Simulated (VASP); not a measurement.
# P2C3 (P-3m1) in VASP: a series of runs

The runs below take P2C3 through single point, relaxation of cell and atoms, with PBE.

All numbers are computed with VASP 6.6.1; they aren't measurements. Logs are shortened: lines on timing, memory, paths and dates and some standing lists are left out, and cuts for length are marked.

**1. The cell of the first run**

It takes space group P-3m1 (No. 164, trigonal). The conventional cell has a = 2.889 Å, b = 2.889 Å, c = 6.577 Å, α = 90.00°, β = 90.00°, γ = 120.00°. P (site symmetry 3m) has 6 C at 1.82 to 2.19 Å within 2.4 Å. Within 2.4 Å of C (site symmetry 3m) lie 3 P at 1.82 Å. C (site symmetry -3m) has 6 P at 2.19 Å and 12 C at 2.71 to 2.89 Å within 2.9 Å.

The cell was generated, and may not be a known phase.

**2. Single point, PBE**

The input, INCAR:

```
  ALGO = Normal
  EDIFF = 1E-6
  ENCUT = 600
  GGA = PE
  GGA_COMPAT = False
  ISIF = 2
  ISMEAR = 0
  LASPH = True
  LCHARG = False
  LREAL = False
  LWAVE = False
  NBANDS = 19
  NELM = 120
  PREC = Accurate
  SIGMA = 0.1
```

The input, KPOINTS:

```
k-points
0
Gamma
  6 6 4
```

The input, POSCAR:

```
P2C3
1.0
    2.8889925581      0.0000000000      0.0000000000
   -1.4444962791      2.5019409467      0.0000000000
    0.0000000000      0.0000000000      6.5772733277
P C
2 3
Direct
    0.3333333333      0.6666666667      0.2146545627
    0.6666666667      0.3333333333      0.7853454373
    0.3333333333      0.6666666667      0.6756924169
    0.6666666667      0.3333333333      0.3243075831
    0.0000000000      0.0000000000      0.0000000000
```

Potentials or basis: VASP PAW PBE potentials, release 64 (P, C).

Launch:

```
> cat potpaw_PBE.64/P/POTCAR potpaw_PBE.64/C/POTCAR > POTCAR
> mpirun -np 1 vasp_std > vasp.out
```

OUTCAR:

```text
EDIFF = 1E-6
   ENCUT = 600
   GGA = PE
   ISIF = 2
   ISMEAR = 0
   LASPH = True
   LREAL = False
   NELM = 120
   PREC = Accurate

 ion  position               nearest neighbor table
   1  0.333  0.667  0.215-   4 1.82   4 1.82   4 1.82   5 2.19   5 2.19   5 2.19
   2  0.667  0.333  0.785-   3 1.82   3 1.82   3 1.82   5 2.19   5 2.19   5 2.19
   3  0.333  0.667  0.676-   2 1.82   2 1.82   2 1.82
   4  0.667  0.333  0.324-   1 1.82   1 1.82   1 1.82
   5  0.000  0.000  0.000-   1 2.19   2 2.19   2 2.19   1 2.19   2 2.19   1 2.19

  LATTYP: Found a hexagonal cell.
 ALAT       =     2.8889925581
 C/A-ratio  =     2.2766667603

  Lattice vectors:

 A1 = (   2.8889925581,   0.0000000000,   0.0000000000)
 A2 = (  -1.4444962791,   2.5019409467,   0.0000000000)
 A3 = (   0.0000000000,   0.0000000000,   6.5772733277)

Analysis of symmetry for initial positions (statically):
=====================================================================
 Subroutine PRICEL returns:
 Original cell was already a primitive cell.

 Routine SETGRP: Setting up the symmetry group for a
 hexagonal supercell.

 Subroutine GETGRP returns: Found 12 space group operations
 (whereof 12 operations were pure point group operations)
 out of a pool of 24 trial point group operations.

The static configuration has the point symmetry D_3d.

Analysis of symmetry for dynamics (positions and initial velocities):
=====================================================================
 Subroutine PRICEL returns:
 Original cell was already a primitive cell.

 Routine SETGRP: Setting up the symmetry group for a
 hexagonal supercell.

 Subroutine GETGRP returns: Found 12 space group operations
 (whereof 12 operations were pure point group operations)
 out of a pool of 24 trial point group operations.

The dynamic configuration has the point symmetry D_3d.

 Subroutine INISYM returns: Found 12 space group operations
 (whereof 12 operations are pure point group operations),
 and found     1 'primitive' translations

----------------------------------------------------------------------------------------

                                     Primitive cell

  volume of cell :      47.5411

  direct lattice vectors                    reciprocal lattice vectors
     2.888992558  0.000000000  0.000000000     0.346141425  0.199844845  0.000000000
    -1.444496279  2.501940947  0.000000000     0.000000000  0.399689689  0.000000000
[... 91 lines left out ...]
   LREAL  =      F    real-space projection
   EDIFFG = 0.1E-04   stopping-criterion for IOM
   NSW    =      0    number of steps for IOM
   IBRION =     -1    ionic relax: 0-MD 1-quasi-New 2-CG
   NFREE  =      0    steps in history (QN), initial steepest desc. (CG)
   ISIF   =      2    stress and relaxation
   ISYM   =      2    0-nonsym 1-usesym 2-fastsym
   POTIM  = 0.5000    time-step for ionic-motion
   TEBEG  =    0.0;   TEEND  =   0.0 temperature during run
   PSTRESS=    0.0 pullay stress
   NELECT =      22.0000    total number of electrons
   NUPDOWN=      -1.0000    fix difference up-down
   EMIN   =  10.00;   EMAX   =-10.00  energy-range for DOS
   EFERMI =   0.00;   METHOD = LEGACY
   ISMEAR =     0;   SIGMA  =   0.10  broadening in eV -4-tet -1-fermi 0-gaus
   EFERMI_NEDOS =   21; number of points for ismear=-14 and -15
   IALGO  =     38    algorithm
   IMIX   =      4    mixing-type and parameters
     AMIX     =   0.40;   BMIX     =  1.00
     AMIX_MAG =   1.60;   BMIX_MAG =  1.00
  volume/ion in A,a.u.               =       9.51        64.16
  Fermi-wavevector in a.u.,A,eV,Ry     =   1.266269  2.392901 21.816083  1.603437
  Thomas-Fermi vector in A             =   2.399478
   LORBIT       =      0    0 simple, 1 ext, 2 COOP (PROOUT), +10 PAW based schemes
   GGA     = PE    functional components
   LHFCALC =     F    Hartree Fock is set to
   AEXX    =    0.0000 exact exchange contribution
   IVDW    =     0    specifies the selected vdW correction
   LEPSILON=     F    determine dielectric tensor
   LRPA    =     F    only Hartree local field effects (RPA)
 non-spin polarized calculation
 Gauss-broadening in eV      SIGMA  =   0.10
  energy-cutoff  :      600.00
  volume of cell :       47.54
 maximum number of plane-waves:      1599
 NGX is ok and might be reduce to    24

 number of electron      22.0000000 magnetization

 Free energy of the ion-electron system (eV)
  ---------------------------------------------------
  ext. energy  EPLUGINS =         0.00000000
  ---------------------------------------------------
  free energy    TOTEN  =       -31.24687010 eV

  energy without entropy =      -31.22726285  energy(sigma->0) =      -31.23706647

 E-fermi :   8.7555     XC(G=0): -11.8555

 val. band max:        8.7413758657   @ k =   0.3333   0.0000   0.0000
 cond. band min:       8.7975110983   @ k =   0.3333   0.0000   0.2500
 fundamental gap:      0.0561352326
 Fermi energy:         8.7555463917

 k-point     1 :       0.0000    0.0000    0.0000
  band No.  band energies     occupation
      1      -9.9613      2.00000
      2      -8.5154      2.00000
      3      -3.9409      2.00000
      4       2.4490      2.00000
      5       4.7830      2.00000
      6       6.6276      2.00000
[... 505 lines left out ...]
      6      -0.1406      2.00000
[... 11 lines left out ...]
     18      18.7993      0.00000
     19      19.4350      0.00000

------------------------ aborting loop because EDIFF is reached ----------------------------------------

  FORCE on cell =-STRESS in cart. coord.  units (eV):
  Direction    XX          YY          ZZ          XY          YZ          ZX
  --------------------------------------------------------------------------------------
  -------------------------------------------------------------------------------------
  Total       -0.1499602     -0.1499602     -0.0411534      0.0000000      0.0000000      0.0000000
  in kB       -5.0537896     -5.0537896     -1.3869043      0.0000000      0.0000000      0.0000000
  external PRESSURE =      -3.8314945 kB  Pullay stress =       0.0000000 kB

 VOLUME and BASIS-vectors are now :
 -----------------------------------------------------------------------------
  energy-cutoff  :      600.00
  volume of cell :       47.54
      direct lattice vectors                 reciprocal lattice vectors
     2.888992558  0.000000000  0.000000000     0.346141425  0.199844845  0.000000000
    -1.444496279  2.501940947  0.000000000     0.000000000  0.399689689  0.000000000
     0.000000000  0.000000000  6.577273328     0.000000000  0.000000000  0.152038687

 POSITION                                       TOTAL-FORCE (eV/Angst)
 -----------------------------------------------------------------------------------
     -0.00000      1.66796      1.41184         0.000000     -0.000000      0.024626
      1.44450      0.83398      5.16543         0.000000      0.000000     -0.024626
     -0.00000      1.66796      4.44421         0.000000     -0.000000      0.010522
      1.44450      0.83398      2.13306        -0.000000      0.000000     -0.010522
      0.00000      0.00000      0.00000        -0.000000      0.000000      0.000000
 -----------------------------------------------------------------------------------
    total drift:                                0.000000      0.000000     -0.000000

  FREE ENERGIE OF THE ION-ELECTRON SYSTEM (eV)
  ---------------------------------------------------
  free  energy   TOTEN  =       -31.2468700956 eV

  energy  without entropy=      -31.2272628483  energy(sigma->0) =      -31.23706647
```

OSZICAR:

```text
N       E                     dE             d eps       ncg     rms          rms(c)
DAV:   1     0.591707329035E+02    0.59171E+02   -0.12014E+04   912   0.121E+03
DAV:   2    -0.294995978590E+02   -0.88670E+02   -0.86296E+02  1204   0.200E+02
DAV:   3    -0.330974646625E+02   -0.35979E+01   -0.35608E+01  1189   0.369E+01
DAV:   4    -0.331322696555E+02   -0.34805E-01   -0.34749E-01  1288   0.400E+00
DAV:   5    -0.331326772476E+02   -0.40759E-03   -0.40750E-03  1242   0.410E-01    0.142E+01
DAV:   6    -0.315406632747E+02    0.15920E+01   -0.78981E+00  1093   0.143E+01    0.760E+00
DAV:   7    -0.313783707052E+02    0.16229E+00   -0.38791E+00  1200   0.968E+00    0.492E+00
DAV:   8    -0.312437912396E+02    0.13458E+00   -0.54664E-01  1298   0.440E+00    0.177E+00
DAV:   9    -0.312472831137E+02   -0.34919E-02   -0.74784E-02  1052   0.168E+00    0.461E-01
DAV:  10    -0.312467584089E+02    0.52470E-03   -0.46406E-03  1187   0.416E-01    0.228E-01
DAV:  11    -0.312468512320E+02   -0.92823E-04   -0.12915E-03  1261   0.223E-01    0.519E-02
DAV:  12    -0.312468657566E+02   -0.14525E-04   -0.17920E-04  1177   0.912E-02    0.192E-02
DAV:  13    -0.312468707857E+02   -0.50291E-05   -0.33586E-05  1263   0.385E-02    0.915E-03
DAV:  14    -0.312468700956E+02    0.69008E-06   -0.53071E-06  1210   0.147E-02
   1 F= -.31246870E+02 E0= -.31237066E+02  d E =-.196072E-01
```

It took 18 s on 1 thread of Intel Xeon 8259CL, shared host; peak memory 0.18 GiB.

Results:

```yaml
Free_energy: -31.2469 eV
Pressure: -0.4 GPa
Largest_force: 0.025 eV/Å
Band_gap_on_the_k_mesh: zero (bands 11 and 12 overlap by 1.78 eV)
```

Forces on the atoms (eV/Å):
```
P    0.000  0.000  0.025
P    0.000  0.000 -0.025
C    0.000  0.000  0.011
C    0.000  0.000 -0.011
C    0.000  0.000  0.000
```

Caveat: the k points lie up to 0.42 Å⁻¹ apart, too coarse for converged energies and pressures of a metal.

(Continued in part 2 of 2.)

The gap in the log of VASP goes by the Fermi energy; the results here count the filled bands.